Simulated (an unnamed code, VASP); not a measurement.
## MoS2 in VASP and in the unnamed code

The input POSCAR:

```
MoS2
1.0
    3.1842713585      0.0000000000      0.0000000000
   -1.5921356792      2.7576598890      0.0000000000
    0.0000000000      0.0000000000     28.4188140530
Mo S
3 6
Direct
    0.6666666667      0.3333333333      0.0000000000
    0.3333333333      0.6666666667      0.7714360451
    0.3333333333      0.6666666667      0.2285639549
    0.3333333333      0.6666666667      0.0546374042
    0.6666666667      0.3333333333      0.8260779181
    0.6666666667      0.3333333333      0.2831796040
    0.3333333333      0.6666666667      0.9453625958
    0.6666666667      0.3333333333      0.7168203960
    0.6666666667      0.3333333333      0.1739220819
```

File INCAR.step1:

```
SYSTEM = MoS2
  PREC = Accurate
  ENCUT = 520
  ISMEAR = 0
  SIGMA = 0.05
  LREAL = .False.
  LASPH = .True.
  NELM = 80
  NBANDS = 49
  GGA = PE
  ALGO = Normal
  EDIFF = 1E-4
  LWAVE = .True.
  LCHARG = .False.
```

File INCAR.step2:

```
SYSTEM = MoS2
  PREC = Accurate
  ENCUT = 520
  EDIFF = 1E-6
  ISMEAR = 0
  SIGMA = 0.05
  LREAL = .False.
  LASPH = .True.
  NELM = 80
  ALGO = Normal
  ISIF = 2
  LWAVE = .False.
  LCHARG = .True.
  METAGGA = R2SCAN
  LMIXTAU = .True.
  LELF = .True.
  LVHAR = .True.
  NBANDS = 49
  ISTART = 1
```

File KPOINTS:

```
Automatic mesh
0
Gamma
  12 12 1
  0 0 0
```

Input for the unnamed code:

```yaml
crystal:
  lattice:
    - [3.1842713585, 0.0, 0.0]
    - [-1.5921356792, 2.757659889, 0.0]
    - [0.0, 0.0, 28.418814053]
  atoms:
    - { symbol: Mo, position: [0.6666666667, 0.3333333333, 0.0] }
    - { symbol: Mo, position: [0.3333333333, 0.6666666667, 0.7714360451] }
    - { symbol: Mo, position: [0.3333333333, 0.6666666667, 0.2285639549] }
    - { symbol: S, position: [0.3333333333, 0.6666666667, 0.0546374042] }
    - { symbol: S, position: [0.6666666667, 0.3333333333, 0.8260779181] }
    - { symbol: S, position: [0.6666666667, 0.3333333333, 0.283179604] }
    - { symbol: S, position: [0.3333333333, 0.6666666667, 0.9453625958] }
    - { symbol: S, position: [0.6666666667, 0.3333333333, 0.716820396] }
    - { symbol: S, position: [0.6666666667, 0.3333333333, 0.1739220819] }
basis:
  ecutwfc: 500
kpoints:
  mp_grid: { grid: [12, 12, 1] }
hamiltonian:
  xc: r2scan
scf:
  occupations: { method: gaussian, width: 0.05 }
output:
  forces: true
  stress: true
  eigenvalues: true
  write_density: true
  write_potential: true
  elf: true
  volumetric_format: npy
```

Alike in both runs: task single point; functional r2SCAN; k mesh 12 × 12 × 1; occupations gaussian, width 0.05 eV; no spin polarisation.

```csv
,VASP,unnamed code
version,VASP 6.6.1,unnamed code
potentials or method,"VASP PAW PBE potentials, release 64 (Mo_sv, S)","scalar-relativistic, plane waves, PAW"
plane-wave cutoff (eV),520,500
valence electrons in the cell,78,78
```

```csv
,VASP,unnamed code,unnamed code less VASP
gap on the k mesh at the Fermi level (eV),1.28,1.26,-0.018
least direct gap on the mesh (eV),1.74,1.74,-0.008
```

VASP's potentials were made for PBE, not for r2SCAN. The unnamed code's warnings: xc potential rough in thin density.

Cost of the runs:

|  | VASP | unnamed code |
| --- | --- | --- |
| wall time | not given | 23 s |
| run on | 1 core | 2 threads |
| processor | virtual AMD Turin | virtual AMD Turin (Zen 5) |
| launch command | `mpirun -np 1 vasp_std > vasp.out` | `dft run input.yaml --threads 2 --pin off --max-ram 5120MiB --backend cpu --events-out ev --progress --plain --runs-dir out` |

Each time is that of a single run on a host shared with other jobs, which can slow it. A run may also have computed things that aren't shown. The unnamed code was a development build.
